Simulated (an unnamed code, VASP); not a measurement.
## GaNi2O5: VASP beside the unnamed code

```
CELL_PARAMETERS angstrom
3.55649 0.00000 0.00000
0.00000 3.55649 0.00000
0.00000 0.00000 6.24914
ATOMIC_POSITIONS crystal
Ga 0.00000 0.00000 0.50000
Ni 0.00000 0.00000 0.00000
Ni 0.50000 0.50000 0.50000
O 0.00000 0.50000 0.31660
O 0.50000 0.00000 0.68340
O 0.50000 0.00000 0.31660
O 0.00000 0.50000 0.68340
O 0.50000 0.50000 0.00000
```

Change from the starting cell: species swapped into the Al5CuMo2 type (P4/mmm, No. 123).

Alike in both runs: functional PBE; k mesh 5 × 5 × 3; occupations gaussian, width 0.2 eV; collinear spin.

The unnamed code relaxed the structure, and its values are those at the end. VASP's run is a single point on that final structure, the one shown.

|  | VASP | unnamed code |
| --- | --- | --- |
| version | VASP 6.6.1 | unnamed code |
| potentials or method | VASP PAW PBE potentials, release 64 (Ga_d, Ni, O) | scalar-relativistic, plane waves, PAW |
| plane-wave cutoff (eV) | 520 | 420 |
| valence electrons in the cell | 63 | 79 |

```csv
,VASP,unnamed code,unnamed code less VASP
gap on the k mesh at the Fermi level (eV),none,none,-
pressure (GPa),-2.4,-0.1,+2.29
rms of the force components (eV/Å),0.024,0.010,-0.0139
net moment per atom (μB),0.43,0.62,+0.183
size of the moment on the site where the two differ most (μB),0.27,1.22,+0.954
```

The net moments are unlike, so the other rows may belong to different states. Site moments also hang on the region over which each program counts them. A gap of «none» marks a metal or a gap that the smearing closes. VASP's potentials hold 63 valence electrons a cell and the unnamed code's 79, so a difference there can come from the potentials and not from the codes.

How long it took:

- unnamed code: 63 s of wall time on 1 thread of an Intel Xeon 6975P-C (Granite Rapids), started by `dft run input.yaml --threads 1 --pin off --max-ram 2560MiB --backend cpu --events-out ev --progress --plain --runs-dir out`.

Each run was timed once on a host shared with other jobs, which can slow it. The unnamed code's time covers its whole relaxation, of 9 steps. The unnamed code was a development build. These times show the scale of the cost.
